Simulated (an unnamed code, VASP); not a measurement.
# Al3Cu: VASP beside the unnamed code

```xyz
4
Lattice="3.8549 0.0000 0.0000 0.0000 3.8549 0.0000 0.0000 0.0000 3.8549" Properties=species:S:1:pos:R:3 pbc="T T T"
Al    0.0000    1.9274    1.9274
Al    1.9274    0.0000    1.9274
Al    1.9274    1.9274    0.0000
Cu    0.0000    0.0000    0.0000
```

Alike in both runs: functional LDA; k mesh 12 × 12 × 12; occupations gaussian, width 0.1 eV; no spin polarisation.

The unnamed code relaxed the structure, and its values are those at the end. VASP's run is a single point on that final structure, the one shown.

|  | VASP | unnamed code |
| --- | --- | --- |
| version | VASP 6.6.1 | unnamed code |
| potentials or method | VASP PAW LDA potentials, release 64 (Al, Cu), cutoff 520 eV | scalar-relativistic, plane waves, PAW |
| valence electrons in the cell | 20 | 28 |

|  | VASP | unnamed code | unnamed code less VASP |
| --- | --- | --- | --- |
| gap on the k mesh at the Fermi level (eV) | none | none | - |
| pressure (GPa) | 0.2 | 0.0 | -0.21 |

LDA's correlation is that of Perdew and Zunger in VASP and of Perdew and Wang (1992) in the unnamed code. A gap of «none» marks a metal or a gap that the smearing closes. VASP's potentials hold 20 valence electrons a cell and the unnamed code's 28, so a difference there can come from the potentials and not from the codes.

Time and hardware:

|  | VASP | unnamed code |
| --- | --- | --- |
| wall time | not given | 28 s |
| run on | 1 core | 2 threads |
| processor | AMD EPYC 7R43 (Zen 3) | Arm Neoverse N1 |
| launch command | `mpirun -np 1 vasp_std > vasp.out` | `dft run input.yaml --threads 2 --pin off --max-ram 4096MiB --backend cpu --events-out ev --progress --plain --runs-dir out` |

Each run was timed once on a shared host, so it is rough. The unnamed code's time covers its whole relaxation, of 4 steps. The unnamed code was a development build.
